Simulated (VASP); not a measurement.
# Te2W in VASP: single point with r2SCAN0

Aim: the single point of Te2W with r2SCAN0.

Everything below comes from runs of VASP 6.6.1. Logs are shortened: lines on timing, memory, paths and dates and some standing lists are left out, and cuts for length are marked.

**1. The cell of the first run**

The cell holds a slab with vacuum, 3 atoms: a = 3.560 Å, b = 3.560 Å, c = 31.699 Å, α = 90.00°, β = 90.00°, γ = 120.00°.

**2. Single point, r2SCAN0**

Contents of POSCAR:

```
Te2W
1.0
    3.5603742569      0.0000000000      0.0000000000
   -1.7801871285      3.0833745535      0.0000000000
    0.0000000000      0.0000000000     31.6987057624
W Te
1 2
Direct
    0.3333333333      0.6666666667      0.2839232639
    0.6666666667      0.3333333333      0.3404754404
    0.6666666667      0.3333333333      0.2273710874
```

Contents of INCAR.step1:

```
PREC = Accurate
ENCUT = 440
EDIFF = 1E-5
ISMEAR = 0
SIGMA = 0.01
LREAL = F
LASPH = T
NELM = 120
ALGO = Normal
ISIF = 2
LWAVE = T
LDIPOL = T
IDIPOL = 3
DIPOL = 0.5 0.5 0.284
NBANDS = 20
GGA = PE
GGA_COMPAT = F
NELMDL = -8
```

Contents of INCAR.step2:

```
PREC = Accurate
ENCUT = 440
EDIFF = 1E-6
ISMEAR = 0
SIGMA = 0.01
LREAL = F
LASPH = T
NELM = 120
ALGO = Normal
ISIF = 2
LWAVE = F
LCHARG = T
LDIPOL = T
IDIPOL = 3
DIPOL = 0.5 0.5 0.284
METAGGA = R2SCAN
LHFCALC = T
AEXX = 0.25
LMIXTAU = T
PRECFOCK = Normal
LELF = T
LVHAR = T
LVACPOTAV = T
NBANDS = 20
ISTART = 1
GGA_COMPAT = F
```

Contents of KPOINTS:

```
Automatic mesh
0
Gamma
  6 6 1
```

Potentials or basis: VASP PAW PBE potentials, release 64 (W_sv, Te).

Started as:

```
> cat potpaw_PBE.64/W_sv/POTCAR potpaw_PBE.64/Te/POTCAR > POTCAR
> cp INCAR.step1 INCAR
> mpirun -np 1 vasp_std > vasp.out
> cp INCAR.step2 INCAR
> mpirun -np 1 vasp_std > vasp.out
```

OUTCAR:

```text
PREC = Accurate
   ENCUT = 440
   EDIFF = 1E-6
   ISMEAR = 0
   LREAL = F
   LASPH = T
   NELM = 120
   ISIF = 2
   METAGGA = R2SCAN
   LHFCALC = T
   AEXX = 0.25
   PRECFOCK = Normal
   ISTART = 1

 ion  position               nearest neighbor table
   1  0.333  0.667  0.284-   2 2.73   3 2.73   2 2.73   3 2.73   2 2.73   3 2.73
   2  0.667  0.333  0.340-   1 2.73   1 2.73   1 2.73   3 3.59
   3  0.667  0.333  0.227-   1 2.73   1 2.73   1 2.73   2 3.59

  LATTYP: Found a hexagonal cell.
 ALAT       =     3.5603742569
 C/A-ratio  =     8.9031948540

  Lattice vectors:

 A1 = (   3.5603742569,   0.0000000000,   0.0000000000)
 A2 = (  -1.7801871285,   3.0833745535,   0.0000000000)
 A3 = (   0.0000000000,   0.0000000000,  31.6987057624)

Analysis of symmetry for initial positions (statically):
=====================================================================
 Subroutine PRICEL returns:
 Original cell was already a primitive cell.

 Routine SETGRP: Setting up the symmetry group for a
 hexagonal supercell.

 Subroutine GETGRP returns: Found 12 space group operations
 (whereof  6 operations were pure point group operations)
 out of a pool of 24 trial point group operations.

The static configuration has the point symmetry C_3v.
 The point group associated with its full space group is D_3h.

Analysis of symmetry for dynamics (positions and initial velocities):
=====================================================================
 Subroutine PRICEL returns:
 Original cell was already a primitive cell.

 Routine SETGRP: Setting up the symmetry group for a
 hexagonal supercell.

 Subroutine GETGRP returns: Found 12 space group operations
 (whereof  6 operations were pure point group operations)
 out of a pool of 24 trial point group operations.

The dynamic configuration has the point symmetry C_3v.
 The point group associated with its full space group is D_3h.

 Subroutine INISYM returns: Found 12 space group operations
 (whereof  6 operations are pure point group operations),
 and found     1 'primitive' translations

----------------------------------------------------------------------------------------

                                     Primitive cell

  volume of cell :     347.9874

  direct lattice vectors                    reciprocal lattice vectors
     3.560374257  0.000000000  0.000000000     0.280869349  0.162159994  0.000000000
    -1.780187128  3.083374554  0.000000000     0.000000000  0.324319989  0.000000000
     0.000000000  0.000000000 31.698705762     0.000000000  0.000000000  0.031547029

  length of vectors
     3.560374257  3.560374257 31.698705762     0.324319989  0.324319989  0.031547029

  position of ions in fractional coordinates (direct lattice)
     0.333333333  0.666666667  0.283923264
     0.666666667  0.333333333  0.340475440
     0.666666667  0.333333333  0.227371087

  ion indices of the primitive-cell ions
   primitive index   ion index
                 1           1
                 2           2
                 3           3

----------------------------------------------------------------------------------------

 KPOINTS: Automatic mesh

Automatic generation of k-mesh.
 Grid dimensions read from file:
 generate k-points for:    6    6    1

 Generating k-lattice:

  Cartesian coordinates                     Fractional coordinates (reciprocal lattice)
     0.046811558  0.027026666  0.000000000     0.166666667  0.000000000  0.000000000
     0.000000000  0.054053331  0.000000000     0.000000000  0.166666667  0.000000000
     0.000000000  0.000000000  0.031547029     0.000000000  0.000000000  1.000000000

  Length of vectors
     0.054053331  0.054053331  0.031547029

  Shift w.r.t. Gamma in fractional coordinates (k-lattice)
     0.000000000  0.000000000  0.000000000

 Subroutine IBZKPT returns following result:
 ===========================================

 Found      7 irreducible k-points:

 Following reciprocal coordinates:
            Coordinates               Weight
  0.000000  0.000000  0.000000      1.000000
  0.166667  0.000000  0.000000      6.000000
  0.333333  0.000000  0.000000      6.000000
  0.500000  0.000000  0.000000      3.000000
  0.166667  0.166667  0.000000      6.000000
  0.333333  0.166667  0.000000     12.000000
  0.333333  0.333333  0.000000      2.000000
   k-points           NKPTS =      7   k-points in BZ     NKDIM =     36   number of bands    NBANDS=     20
   number of dos      NEDOS =    301   number of ions     NIONS =      3
   total plane-waves  NPLWV = 129024
   dimension x,y,z NGX =    24 NGY =   24 NGZ =  224
   dimension x,y,z NGXF=    48 NGYF=   48 NGZF=  448
   ions per type =               1   2
   NGX,Y,Z   is equivalent  to a cutoff of  11.21, 11.21, 11.75 a.u.
   NGXF,Y,Z  is equivalent  to a cutoff of  22.41, 22.41, 23.50 a.u.
 SYSTEM =  unknown system
   PREC   = accura    normal or accurate (medium, high low for compatibility)
   ISTART =      1    job   : 0-new  1-cont  2-samecut
   ICHARG =      0    charge: 1-file 2-atom 10-const
   ISPIN  =      1    spin polarized calculation?
   LNONCOLLINEAR =      F non collinear calculations
   LSORBIT =      F    spin-orbit coupling
   LASPH  =      T    aspherical Exc in radial PAW
   ENCUT  =  440.0 eV  32.34 Ry    5.69 a.u.   6.09  6.09 54.22*2*pi/ulx,y,z
   NELM   =    120;   NELMIN=  2; NELMDL=  0     # of ELM steps
   EDIFF  = 0.1E-05   stopping-criterion for ELM
   LREAL  =      F    real-space projection
   EDIFFG = 0.1E-04   stopping-criterion for IOM
   NSW    =      0    number of steps for IOM
   IBRION =     -1    ionic relax: 0-MD 1-quasi-New 2-CG
   NFREE  =      0    steps in history (QN), initial steepest desc. (CG)
   ISIF   =      2    stress and relaxation
   ISYM   =      3    0-nonsym 1-usesym 2-fastsym
   POTIM  = 0.5000    time-step for ionic-motion
   TEBEG  =    0.0;   TEEND  =   0.0 temperature during run
   PSTRESS=    0.0 pullay stress
   NELECT =      26.0000    total number of electrons
   NUPDOWN=      -1.0000    fix difference up-down
   EMIN   =  10.00;   EMAX   =-10.00  energy-range for DOS
   EFERMI =   0.00;   METHOD = LEGACY
   ISMEAR =     0;   SIGMA  =   0.01  broadening in eV -4-tet -1-fermi 0-gaus
   EFERMI_NEDOS =   21; number of points for ismear=-14 and -15
   IALGO  =     38    algorithm
   IMIX   =      1    mixing-type and parameters
     AMIX     =   0.40;   BMIX     =  1.00
     AMIX_MAG =   1.60;   BMIX_MAG =  1.00
  volume/ion in A,a.u.               =     116.00       782.78
  Fermi-wavevector in a.u.,A,eV,Ry     =   0.689517  1.302998  6.468663  0.475433
  Thomas-Fermi vector in A             =   1.770624
   LORBIT       =      0    0 simple, 1 ext, 2 COOP (PROOUT), +10 PAW based schemes
   METAGGA = R2SCAN    functional components
   LHFCALC =     T    Hartree Fock is set to
   PRECFOCK=normal    Normal, Fast or Accurate (Low or Medium for compatibility)
   ENCUT4O =  -1.0   cutoff for four orbital integrals eV
   NKREDX  =     1    reduce k-point grid by
   NKREDY  =     1    reduce k-point grid by
   NKREDZ  =     1    reduce k-point grid by
   AEXX    =    0.2500 exact exchange contribution
   HFSCREEN=    0.0000 screening length (either q_TF or 0.3 A-1)
   HFSCREENC=   0.0000 screening length for correlation (either q_TF or 0.3 A-1)
   ENCUTFOCK=  -1.0 apply spherical cutoff to Coloumb kernel
   IVDW    =     0    specifies the selected vdW correction
   LEPSILON=     F    determine dielectric tensor
   LRPA    =     F    only Hartree local field effects (RPA)
 non-spin polarized calculation
 Gauss-broadening in eV      SIGMA  =   0.01
  energy-cutoff  :      440.00
  volume of cell :      347.99
 maximum number of plane-waves:      7362
  NGX = 20; NGY = 20; NGZ =180

 number of electron      26.0000001 magnetization

 dipolmoment           0.000000      0.000000      0.000001 electrons x Angstroem

 Free energy of the ion-electron system (eV)
  ---------------------------------------------------
  ext. energy  EPLUGINS =         0.00000000
  ---------------------------------------------------
  free energy    TOTEN  =       -88.38557165 eV

  energy without entropy =      -88.38557165  energy(sigma->0) =      -88.38557165

 E-fermi :  -2.6432     XC(G=0):  -2.0847

 val. band max:       -2.6956790278   @ k =   0.3333   0.3333   0.0000
 cond. band min:      -0.5674669565   @ k =   0.3333   0.3333   0.0000
 fundamental gap:      2.1282120713
 Fermi energy:        -2.6431771685

 k-point     1 :       0.0000    0.0000    0.0000
  band No.  band energies     occupation
      1     -82.2151      2.00000
      2     -44.4925      2.00000
      3     -44.4397      2.00000
      4     -44.4397      2.00000
      5     -17.5676      2.00000
      6     -16.1317      2.00000
[... 12 lines left out ...]
     19       2.7924      0.00000
     20       2.8704      0.00000

 k-point     2 :       0.1667    0.0000    0.0000
  band No.  band energies     occupation
      1     -82.2137      2.00000
      2     -44.4860      2.00000
      3     -44.4766      2.00000
      4     -44.4489      2.00000
      5     -17.1204      2.00000
      6     -15.8520      2.00000
[... 12 lines left out ...]
     19       3.2485      0.00000
     20       3.3474      0.00000

 k-point     3 :       0.3333    0.0000    0.0000
  band No.  band energies     occupation
      1     -82.2108      2.00000
      2     -44.5501      2.00000
      3     -44.4719      2.00000
      4     -44.4675      2.00000
      5     -15.9827      2.00000
      6     -15.1596      2.00000
[... 12 lines left out ...]
     19       4.3396      0.00000
     20       4.4973      0.00000

 k-point     4 :       0.5000    0.0000    0.0000
  band No.  band energies     occupation
      1     -82.2094      2.00000
      2     -44.5869      2.00000
      3     -44.4768      2.00000
      4     -44.4646      2.00000
      5     -15.1594      2.00000
      6     -14.7001      2.00000
[... 12 lines left out ...]
     19       4.5533      0.00000
     20       5.3257      0.00000

 k-point     5 :       0.1667    0.1667    0.0000
  band No.  band energies     occupation
      1     -82.2115      2.00000
      2     -44.5251      2.00000
      3     -44.4756      2.00000
      4     -44.4693      2.00000
      5     -16.3174      2.00000
      6     -15.3563      2.00000
[... 12 lines left out ...]
     19       4.1438      0.00000
     20       4.2089      0.00000

 k-point     6 :       0.3333    0.1667    0.0000
  band No.  band energies     occupation
      1     -82.2094      2.00000
      2     -44.5681      2.00000
      3     -44.4948      2.00000
      4     -44.4649      2.00000
      5     -15.2175      2.00000
      6     -14.7104      2.00000
[... 12 lines left out ...]
     19       5.3949      0.00000
     20       5.5377      0.00000

 k-point     7 :       0.3333    0.3333    0.0000
  band No.  band energies     occupation
      1     -82.2088      2.00000
      2     -44.5442      2.00000
      3     -44.5408      2.00000
      4     -44.4614      2.00000
      5     -14.7781      2.00000
      6     -14.4476      2.00000
[... 12 lines left out ...]
     19       3.6667      0.00000
     20       6.0510      0.00000

------------------------ aborting loop because EDIFF is reached ----------------------------------------

 vacuum level on the upper side and lower side of the slab       (xc-potential included)        -0.029        -0.025

  FORCE on cell =-STRESS in cart. coord.  units (eV):
  Direction    XX          YY          ZZ          XY          YZ          ZX
  --------------------------------------------------------------------------------------
  -------------------------------------------------------------------------------------
  Total       -1.5862783     -1.5862783     -1.5646894      0.0000000      0.0000000      0.0000000
  in kB       -7.3034238     -7.3034238     -7.2040259      0.0000000      0.0000000      0.0000000
  external PRESSURE =      -7.2702912 kB  Pullay stress =       0.0000000 kB

 VOLUME and BASIS-vectors are now :
 -----------------------------------------------------------------------------
  energy-cutoff  :      440.00
  volume of cell :      347.99
      direct lattice vectors                 reciprocal lattice vectors
     3.560374257  0.000000000  0.000000000     0.280869349  0.162159994  0.000000000
    -1.780187128  3.083374554  0.000000000     0.000000000  0.324319989  0.000000000
     0.000000000  0.000000000 31.698705762     0.000000000  0.000000000  0.031547029

 POSITION                                       TOTAL-FORCE (eV/Angst)
 -----------------------------------------------------------------------------------
     -0.00000      2.05558      9.00000         0.000000     -0.000000     -0.000000
      1.78019      1.02779     10.79263        -0.000000      0.000000     -0.425534
      1.78019      1.02779      7.20737        -0.000000      0.000000      0.425534
 -----------------------------------------------------------------------------------
    total drift:                               -0.000004      0.000001     -0.000014

  FREE ENERGIE OF THE ION-ELECTRON SYSTEM (eV)
  ---------------------------------------------------
  free  energy   TOTEN  =       -88.3855716490 eV

  energy  without entropy=      -88.3855716490  energy(sigma->0) =      -88.38557165

 vacuum level on the upper side and lower side of the slab         2.728         2.728
```

Run time: 74 min. Hardware: 1 thread of Intel Xeon 8259CL, shared host; peak memory 0.47 GiB.

Results:

* Free energy: -88.3856 eV
* Largest force: 0.426 eV/Å
* Band gap on the k mesh: 2.13 eV
* Ionisation potential of the upper face: 5.42 eV

Forces on the atoms (eV/Å):
```
W    0.000  0.000  0.000
Te   0.000  0.000 -0.426
Te   0.000  0.000  0.426
```

Caveat: the PAW data sets were made with another functional, which shifts forces and pressure a little; spin-orbit coupling is left out, which moves the levels of the heavy elements.
